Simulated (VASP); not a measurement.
# MnAl5 (P6/mmm) in VASP: further runs

Runs on MnAl5. Level: PBE. Tasks: relaxation of cell and atoms.

Program: VASP 6.6.1. These are calculated values, not measurements. Logs are shortened: lines on timing, memory, paths and dates and some standing lists are left out, and cuts for length are marked.

**1. The cell of the first run**

The structure is hexagonal, space group P6/mmm (No. 191). Conventional cell: a = 4.444 Å, b = 4.444 Å, c = 5.161 Å, α = 90.00°, β = 90.00°, γ = 120.00°. Within 3.4 Å of Mn (site symmetry 6/mmm) lie 14 Al at 2.58 to 2.86 Å. Al (site symmetry 3m) has 8 Al at 2.51 to 2.89 Å and 3 Mn at 2.86 Å within 3.3 Å. Within 3.4 Å of Al (site symmetry 6/mmm) lie 2 Mn at 2.58 Å and 12 Al at 2.89 Å.

The cell was built from a structure type or drawn by symmetry, and may not be a known phase.

**2. Relaxation of cell and atoms, PBE**

Contents of INCAR:

```
SYSTEM = MnAl5
PREC = Accurate
ENCUT = 600
EDIFF = 1E-6
ISMEAR = 0
SIGMA = 0.1
LREAL = .False.
LASPH = .True.
NELM = 60
ALGO = Fast
ISIF = 3
LWAVE = .False.
LCHARG = .False.
GGA = PE
IBRION = 2
NSW = 100
EDIFFG = -0.01
```

Contents of KPOINTS:

```
regular mesh
0
Gamma
  12 12 8
  0 0 0
```

Contents of POSCAR:

```
MnAl5
1.0
    4.4436322480      0.0000000000      0.0000000000
   -2.2218161240      3.8482984118      0.0000000000
    0.0000000000      0.0000000000      5.1608994699
Mn Al
1 5
Direct
    0.0000000000      0.0000000000      0.5000000000
    0.6666666667      0.3333333333      0.7432891794
    0.0000000000      0.0000000000      0.0000000000
    0.6666666667      0.3333333333      0.2567108206
    0.3333333333      0.6666666667      0.2567108206
    0.3333333333      0.6666666667      0.7432891794
```

Potentials or basis: VASP PAW PBE potentials, release 64 (Mn_pv, Al).

Started as:

```bash
cat potpaw_PBE.64/Mn_pv/POTCAR potpaw_PBE.64/Al/POTCAR > POTCAR
mpirun -np 1 vasp_std > vasp.out
```

OUTCAR:

```text
SYSTEM = MnAl5
   PREC = Accurate
   ENCUT = 600
   EDIFF = 1E-6
   ISMEAR = 0
   LREAL = .False.
   LASPH = .True.
   NELM = 60
   ISIF = 3
   GGA = PE
   IBRION = 2
   NSW = 100
   EDIFFG = -0.01

 ion  position               nearest neighbor table
   1  0.000  0.000  0.500-   3 2.58   3 2.58   4 2.86   5 2.86   6 2.86   2 2.86   5 2.86   6 2.86
                             2 2.86   4 2.86   2 2.86   4 2.86   5 2.86   6 2.86
   2  0.667  0.333  0.743-   4 2.51   6 2.57   6 2.57   6 2.57   4 2.65   1 2.86   1 2.86   1 2.86
                             3 2.89   3 2.89   3 2.89
   3  0.000  0.000  0.000-   1 2.58   1 2.58   4 2.89   5 2.89   6 2.89   2 2.89   5 2.89   6 2.89
                             2 2.89   4 2.89   2 2.89   4 2.89   5 2.89   6 2.89
   4  0.667  0.333  0.257-   2 2.51   5 2.57   5 2.57   5 2.57   2 2.65   1 2.86   1 2.86   1 2.86
                             3 2.89   3 2.89   3 2.89
   5  0.333  0.667  0.257-   6 2.51   4 2.57   4 2.57   4 2.57   6 2.65   1 2.86   1 2.86   1 2.86
                             3 2.89   3 2.89   3 2.89
   6  0.333  0.667  0.743-   5 2.51   2 2.57   2 2.57   2 2.57   5 2.65   1 2.86   1 2.86   1 2.86
                             3 2.89   3 2.89   3 2.89

  LATTYP: Found a hexagonal cell.
 ALAT       =     4.4436322480
 C/A-ratio  =     1.1614146225

  Lattice vectors:

 A1 = (   4.4436322480,   0.0000000000,   0.0000000000)
 A2 = (  -2.2218161240,   3.8482984118,   0.0000000000)
 A3 = (   0.0000000000,   0.0000000000,   5.1608994699)

Analysis of symmetry for initial positions (statically):
=====================================================================
 Subroutine PRICEL returns:
 Original cell was already a primitive cell.

 Routine SETGRP: Setting up the symmetry group for a
 hexagonal supercell.

 Subroutine GETGRP returns: Found 24 space group operations
 (whereof 24 operations were pure point group operations)
 out of a pool of 24 trial point group operations.

The static configuration has the point symmetry D_6h.

Analysis of symmetry for dynamics (positions and initial velocities):
=====================================================================
[... 183 lines left out ...]
  energy-cutoff  :      600.00
  volume of cell :       88.25
      direct lattice vectors                 reciprocal lattice vectors
     4.443632248  0.000000000  0.000000000     0.225041125  0.129927554  0.000000000
    -2.221816124  3.848298412  0.000000000     0.000000000  0.259855108  0.000000000
     0.000000000  0.000000000  5.160899470     0.000000000  0.000000000  0.193764673

 POSITION                                       TOTAL-FORCE (eV/Angst)
 -----------------------------------------------------------------------------------
      0.00000      0.00000      2.58045         0.000000      0.000000      0.000000
      2.22182      1.28277      3.83604         0.000000      0.000000     -0.001570
      0.00000      0.00000      0.00000         0.000000      0.000000      0.000000
      2.22182      1.28277      1.32486         0.000000     -0.000000      0.001570
     -0.00000      2.56553      1.32486        -0.000000     -0.000000      0.001570
     -0.00000      2.56553      3.83604        -0.000000      0.000000     -0.001570
 -----------------------------------------------------------------------------------
    total drift:                                0.000000     -0.000000      0.000000

  FREE ENERGIE OF THE ION-ELECTRON SYSTEM (eV)
  ---------------------------------------------------
  free  energy   TOTEN  =       -27.5075262270 eV

  energy  without entropy=      -27.5026251719  energy(sigma->0) =      -27.50507570

--------------------------------------- Ionic step        2  -------------------------------------------

 number of electron      27.9999985 magnetization

 Free energy of the ion-electron system (eV)
  ---------------------------------------------------
  ext. energy  EPLUGINS =         0.00000000
  ---------------------------------------------------
  free energy    TOTEN  =       -27.50766190 eV

  energy without entropy =      -27.50281296  energy(sigma->0) =      -27.50523743

 E-fermi :   8.7203     XC(G=0): -10.8670

 val. band max:        8.6986434011   @ k =   0.0833   0.0833   0.3750
 cond. band min:       8.7226916913   @ k =   0.0833   0.0833   0.5000
 fundamental gap:      0.0240482902
 Fermi energy:         8.7202555974

 k-point     1 :       0.0000    0.0000    0.0000
  band No.  band energies     occupation
      1     -38.9246      2.00000
      2     -38.7440      2.00000
      3     -38.7440      2.00000
      4      -2.4911      2.00000
      5       2.8728      2.00000
      6       2.8781      2.00000
[... 481 lines left out ...]
      5       1.8742      2.00000
      6       2.7060      2.00000
[... 10 lines left out ...]
     17      10.0919      0.00000
     18      10.6326      0.00000

 [... further k-points ...]

------------------------ aborting loop because EDIFF is reached ----------------------------------------

  FORCE on cell =-STRESS in cart. coord.  units (eV):
  Direction    XX          YY          ZZ          XY          YZ          ZX
  --------------------------------------------------------------------------------------
  -------------------------------------------------------------------------------------
  Total        0.0105305      0.0105305      0.0314131      0.0000000      0.0000000      0.0000000
  in kB        0.1908438      0.1908438      0.5692966      0.0000000      0.0000000      0.0000000
  external PRESSURE =       0.3169947 kB  Pullay stress =       0.0000000 kB

 VOLUME and BASIS-vectors are now :
 -----------------------------------------------------------------------------
  energy-cutoff  :      600.00
  volume of cell :       88.41
      direct lattice vectors                 reciprocal lattice vectors
     4.448528067  0.000000000  0.000000000     0.224793456  0.129784563 -0.000000000
    -2.224264033  3.852538315 -0.000000000     0.000000000  0.259569125 -0.000000000
     0.000000000  0.000000000  5.158452153     0.000000000  0.000000000  0.193856601

 POSITION                                       TOTAL-FORCE (eV/Angst)
 -----------------------------------------------------------------------------------
      0.00000      0.00000      2.57923        -0.000000      0.000000     -0.000000
      2.22426      1.28418      3.83415         0.000000      0.000000      0.004142
      0.00000      0.00000      0.00000        -0.000000     -0.000000     -0.000000
      2.22426      1.28418      1.32431         0.000000     -0.000000     -0.004142
     -0.00000      2.56836      1.32431        -0.000000     -0.000000     -0.004142
     -0.00000      2.56836      3.83415         0.000000      0.000000      0.004142
 -----------------------------------------------------------------------------------
    total drift:                               -0.000000     -0.000000      0.000000

  FREE ENERGIE OF THE ION-ELECTRON SYSTEM (eV)
  ---------------------------------------------------
  free  energy   TOTEN  =       -27.5076619026 eV

  energy  without entropy=      -27.5028129567  energy(sigma->0) =      -27.50523743

 reached required accuracy - stopping structural energy minimisation
```

Run time: 2.1 min. Hardware: 1 thread of Intel Xeon 6975P-C (Granite Rapids), shared host; peak memory 0.34 GiB.

What came out:

```
Free energy                           : -27.5077 eV
Relaxed volume                        : 14.73 Å³/atom
Relaxed cell                          : a = 4.449 Å, b = 4.449 Å, c = 5.158 Å, α = 90.00°, β = 90.00°, γ = 120.00°
Space group after relaxing (to 0.1 Å) : P6/mmm (No. 191)
Energy gained by relaxing             : 0.0 meV/atom
Ionic steps                           : 2
Pressure after relaxing               : 0.0 GPa
Largest force after relaxing          : 0.004 eV/Å
Band gap on the k mesh                : zero (bands 14 and 15 overlap by 0.56 eV)
```

Forces on the atoms (eV/Å):
```
Mn   0.000  0.000  0.000
Al   0.000  0.000  0.004
Al   0.000  0.000  0.000
Al   0.000  0.000 -0.004
Al   0.000  0.000 -0.004
Al   0.000  0.000  0.004
```

Step by step:
```csv
step,energy change (eV),largest force (eV/Å),pressure (GPa),volume (Å³)
1,0.0000,0.0016,0.13,88.25
2,-0.0001,0.0041,0.03,88.41
```

Final structure:
```cif
data_structure
_symmetry_space_group_name_H-M 'P 1'
_symmetry_Int_Tables_number 1
_cell_length_a 4.4485
_cell_length_b 4.4485
_cell_length_c 5.1585
_cell_angle_alpha 90.000
_cell_angle_beta 90.000
_cell_angle_gamma 120.000
_cell_volume 88.41
loop_
_atom_site_label
_atom_site_type_symbol
_atom_site_fract_x
_atom_site_fract_y
_atom_site_fract_z
_atom_site_occupancy
Mn1 Mn 0.00000 0.00000 0.50000 1
Al1 Al 0.66667 0.33333 0.74327 1
Al2 Al 0.00000 0.00000 0.00000 1
Al3 Al 0.66667 0.33333 0.25673 1
Al4 Al 0.33333 0.66667 0.25673 1
Al5 Al 0.33333 0.66667 0.74327 1
```

Levels at points of the mesh, in eV from the Fermi level:
```csv
k point,band 11,band 12,band 13,band 14,band 15,band 16,band 17,band 18
"(0.00, 0.00, 0.00)",-1.39,-1.26,-1.15,-1.15,0.51,0.51,2.08,2.08
"(0.50, 0.00, 0.00)",-2.36,-1.74,-0.71,-0.53,0.89,1.00,1.64,2.07
"(0.00, 0.00, 0.50)",-1.09,-1.09,-0.14,0.08,0.61,0.65,0.65,1.42
"(0.50, 0.00, 0.50)",-2.42,-0.78,-0.60,-0.50,0.27,1.63,2.31,3.63
```

Caveat: the run has no spin polarisation.

**3. Relaxation of cell and atoms, PBE, collinear spin, ferromagnetic start**

This run uses another cell than the first one, of 15.72 Å³/atom.

Contents of INCAR:

```
SYSTEM = MnAl5
PREC = Accurate
ENCUT = 600
EDIFF = 1E-6
ISMEAR = 0
SIGMA = 0.1
LREAL = .False.
LASPH = .True.
NELM = 150
ALGO = Normal
ISIF = 3
LWAVE = .False.
LCHARG = .False.
ISPIN = 2
MAGMOM = 4 0 0 0 0 0
LORBIT = 11
LMAXMIX = 4
GGA = PE
IBRION = 2
NSW = 90
EDIFFG = -0.04
```

Contents of KPOINTS:

```
Automatic mesh
0
Gamma
  6 6 4
  0 0 0
```

Contents of POSCAR:

```
MnAl5
1.0
    4.3128701800      0.0000000000      0.0000000000
   -2.1564350900      3.7350551400      0.0000000000
    0.0000000000      0.0000000000      5.8545089600
Mn Al
1 5
Direct
    0.0000000000      0.0000000000      0.5000000000
    0.6666666700      0.3333333300      0.7959949400
    0.0000000000      0.0000000000      0.0000000000
    0.6666666700      0.3333333300      0.2040050600
    0.3333333300      0.6666666700      0.2040050600
    0.3333333300      0.6666666700      0.7959949400
```

Potentials or basis: VASP PAW PBE potentials, release 64 (Mn_pv, Al).

Started as:

```bash
cat potpaw_PBE.64/Mn_pv/POTCAR potpaw_PBE.64/Al/POTCAR > POTCAR
mpirun -np 1 vasp_std > vasp.out
```

OUTCAR:

```text
SYSTEM = MnAl5
   PREC = Accurate
   ENCUT = 600
   EDIFF = 1E-6
   ISMEAR = 0
   LREAL = .False.
   LASPH = .True.
   NELM = 150
   ISIF = 3
   ISPIN = 2
   LORBIT = 11
   GGA = PE
   IBRION = 2
   NSW = 90
   EDIFFG = -0.04

 ion  position               nearest neighbor table
   1  0.000  0.000  0.500-   3 2.93   3 2.93   4 3.03   5 3.03   6 3.03   2 3.03   2 3.03   4 3.03
                             5 3.03   6 3.03   2 3.03   4 3.03   5 3.03   6 3.03
   2  0.667  0.333  0.796-   4 2.39   6 2.49   6 2.49   6 2.49   3 2.76   3 2.76   3 2.76   1 3.03
                             1 3.03   1 3.03
   3  0.000  0.000  0.000-   2 2.76   4 2.76   5 2.76   6 2.76   2 2.76   4 2.76   5 2.76   6 2.76
                             2 2.76   4 2.76   5 2.76   6 2.76   1 2.93   1 2.93
   4  0.667  0.333  0.204-   2 2.39   5 2.49   5 2.49   5 2.49   3 2.76   3 2.76   3 2.76   1 3.03
                             1 3.03   1 3.03
   5  0.333  0.667  0.204-   6 2.39   4 2.49   4 2.49   4 2.49   3 2.76   3 2.76   3 2.76   1 3.03
                             1 3.03   1 3.03
   6  0.333  0.667  0.796-   5 2.39   2 2.49   2 2.49   2 2.49   3 2.76   3 2.76   3 2.76   1 3.03
                             1 3.03   1 3.03

  LATTYP: Found a hexagonal cell.
 ALAT       =     4.3128701800
 C/A-ratio  =     1.3574507731

  Lattice vectors:

 A1 = (   4.3128701800,   0.0000000000,   0.0000000000)
 A2 = (  -2.1564350900,   3.7350551400,   0.0000000000)
 A3 = (   0.0000000000,   0.0000000000,   5.8545089600)

[... 403 lines left out ...]

 number of electron      27.9999994 magnetization       0.0000002

 Free energy of the ion-electron system (eV)
  ---------------------------------------------------
  ext. energy  EPLUGINS =         0.00000000
  ---------------------------------------------------
  free energy    TOTEN  =       -27.51809523 eV

  energy without entropy =      -27.51353129  energy(sigma->0) =      -27.51581326

 E-fermi :   8.6803     XC(G=0): -10.8739

 val. band max:        8.6382186858   @ k =   0.1667   0.0000   0.5000
 cond. band min:       8.8140013759   @ k =   0.0000   0.0000   0.5000
 fundamental gap:      0.1757826900
 Fermi energy:         8.6803017274

 spin component 1

 k-point     1 :       0.0000    0.0000    0.0000
  band No.  band energies     occupation
      1     -38.8894      1.00000
      2     -38.7228      1.00000
      3     -38.7228      1.00000
      4      -2.4850      1.00000
      5       2.8864      1.00000
      6       2.8900      1.00000
[... 459 lines left out ...]
      6       2.0159      1.00000
[... 12 lines left out ...]
     19      11.7764      0.00000
     20      13.1979      0.00000
 Fermi energy:         8.6803017274

 spin component 2

 k-point     1 :       0.0000    0.0000    0.0000
  band No.  band energies     occupation
      1     -38.8894      1.00000
      2     -38.7228      1.00000
      3     -38.7228      1.00000
      4      -2.4850      1.00000
      5       2.8864      1.00000
      6       2.8900      1.00000
[... 505 lines left out ...]
  FREE ENERGIE OF THE ION-ELECTRON SYSTEM (eV)
  ---------------------------------------------------
  free  energy   TOTEN  =       -27.5180952295 eV

  energy  without entropy=      -27.5135312871  energy(sigma->0) =      -27.51581326

 reached required accuracy - stopping structural energy minimisation

 total charge

# of ion       s       p       d       tot
------------------------------------------
    1        0.271   6.227   5.200  11.699
    2        0.419   0.400   0.000   0.819
    3        0.406   0.346   0.000   0.752
    4        0.419   0.400   0.000   0.819
    5        0.419   0.400   0.000   0.819
    6        0.419   0.400   0.000   0.819
--------------------------------------------------
tot          2.353   8.173   5.200  15.726

 magnetization (x)

# of ion       s       p       d       tot
------------------------------------------
    1       -0.000  -0.000  -0.000  -0.000
    2        0.000   0.000   0.000   0.000
    3        0.000  -0.000   0.000   0.000
    4        0.000   0.000   0.000   0.000
    5        0.000   0.000   0.000   0.000
    6        0.000   0.000   0.000   0.000
--------------------------------------------------
tot          0.000   0.000  -0.000  -0.000
```

Run time: 6.1 min. Hardware: 1 thread of Intel Xeon 6975P-C (Granite Rapids), shared host; peak memory 0.33 GiB.

Results:

| Quantity | Value |
| --- | --- |
| Free energy | -27.5181 eV |
| Relaxed volume | 14.71 Å³/atom |
| Relaxed cell | a = 4.446 Å, b = 4.446 Å, c = 5.156 Å, α = 90.00°, β = 90.00°, γ = 120.00° |
| Space group after relaxing (to 0.1 Å) | P6/mmm (No. 191) |
| Energy gained by relaxing | 321.7 meV/atom |
| Ionic steps | 10 |
| Pressure after relaxing | 0.1 GPa |
| Largest force after relaxing | 0.024 eV/Å |
| Band gap on the k mesh | zero (filled and empty bands overlap) |
| Net moment | 0.00 μB per cell |
| Valence electrons inside the program's atomic spheres | Mn 11.70; Al 0.82, 0.75 (each value once) |

Forces in eV/Å, atoms in the order of the input:
```
Mn   0.000  0.000  0.000
Al   0.000  0.000 -0.024
Al   0.000  0.000  0.000
Al   0.000  0.000  0.024
Al   0.000  0.000  0.024
Al   0.000  0.000 -0.024
```

The path:
```csv
step,energy change (eV),largest force (eV/Å),pressure (GPa),volume (Å³)
1,0.0000,2.5589,10.55,94.31
2,0.2547,1.1452,-11.04,109.11
3,0.2316,1.3105,-9.15,107.19
4,-0.9122,0.8522,-12.10,104.39
5,-1.3660,0.6912,-9.37,101.02
6,-1.3876,0.0160,-11.08,102.09
7,-1.8848,0.3529,1.34,87.87
8,-1.8915,0.3096,-0.54,89.23
9,-1.9293,0.0579,0.19,88.13
10,-1.9299,0.0237,0.08,88.26
```

Final structure:
```yaml
crystal:
  lattice:
    - [4.44572, 0.00000, 0.00000]
    - [-2.22286, 3.85011, 0.00000]
    - [0.00000, 0.00000, 5.15619]
  atoms:
    - { symbol: Mn, position: [0.00000, 0.00000, 0.50000] }
    - { symbol: Al, position: [0.66667, 0.33333, 0.74348] }
    - { symbol: Al, position: [0.00000, 0.00000, 0.00000] }
    - { symbol: Al, position: [0.66667, 0.33333, 0.25652] }
    - { symbol: Al, position: [0.33333, 0.66667, 0.25652] }
    - { symbol: Al, position: [0.33333, 0.66667, 0.74348] }
```

Levels at points of the mesh, in eV from the Fermi level:
Spin up:
| k point | band 11 | band 12 | band 13 | band 14 | band 15 | band 16 | band 17 | band 18 |
| --- | --- | --- | --- | --- | --- | --- | --- | --- |
| (0.00, 0.00, 0.00) | -1.33 | -1.20 | -1.09 | -1.09 | 0.57 | 0.57 | 2.14 | 2.15 |
| (0.50, 0.00, 0.00) | -2.31 | -1.68 | -0.65 | -0.47 | 0.96 | 1.06 | 1.69 | 2.13 |
| (0.00, 0.00, 0.50) | -1.04 | -1.04 | -0.07 | 0.13 | 0.67 | 0.71 | 0.71 | 1.40 |
| (0.50, 0.00, 0.50) | -2.37 | -0.71 | -0.53 | -0.44 | 0.33 | 1.70 | 2.37 | 3.69 |
Spin down:
| k point | band 11 | band 12 | band 13 | band 14 | band 15 | band 16 | band 17 | band 18 |
| --- | --- | --- | --- | --- | --- | --- | --- | --- |
| (0.00, 0.00, 0.00) | -1.33 | -1.20 | -1.09 | -1.09 | 0.57 | 0.57 | 2.14 | 2.15 |
| (0.50, 0.00, 0.00) | -2.31 | -1.68 | -0.65 | -0.47 | 0.96 | 1.06 | 1.69 | 2.13 |
| (0.00, 0.00, 0.50) | -1.04 | -1.04 | -0.07 | 0.13 | 0.67 | 0.71 | 0.71 | 1.40 |
| (0.50, 0.00, 0.50) | -2.37 | -0.71 | -0.53 | -0.44 | 0.33 | 1.70 | 2.37 | 3.69 |
